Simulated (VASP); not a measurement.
A run of VASP 6.6.1:

The input INCAR:

```
SYSTEM = In3As
ALGO = Fast
EDIFF = 1E-6
ENCUT = 520
GGA = PS
ISIF = 2
ISMEAR = 0
IVDW = 12
LASPH = .True.
LCHARG = .False.
LREAL = .False.
LWAVE = .False.
NBANDS = 30
NELM = 60
PREC = Accurate
SIGMA = 0.15
```

Contents of KPOINTS:

```
k-points
0
Gamma
  10 10 10
  0 0 0
```

The input POSCAR:

```
In3As
1.0
    4.5024438172      0.0000000000      0.0000000000
    0.0000000000      4.6600293508      0.0000000000
    0.0000000000      0.0000000000      4.5024438172
In As
3 1
Direct
    0.0000000000      0.5000000000      0.5000000000
    0.5000000000      0.0000000000      0.5000000000
    0.5000000000      0.5000000000      0.0000000000
    0.0000000000      0.0000000000      0.0000000000
```

Potentials or basis: VASP PAW PBE potentials, release 64 (In_d, As).

The run is started by

```sh
$ cat potpaw_PBE.64/In_d/POTCAR potpaw_PBE.64/As/POTCAR > POTCAR
$ mpirun -np 1 vasp_std > vasp.out
```

Hardware: 1 thread of Intel(R) Xeon(R) 6975P-C (Granite Rapids) (shared host).

Estimate the wall time of this run.

It took 3.1 min on 1 thread of Intel(R) Xeon(R) 6975P-C (Granite Rapids), on a shared host, peak memory 0.43 GiB. Counts: scf iterations 14, k points 126.
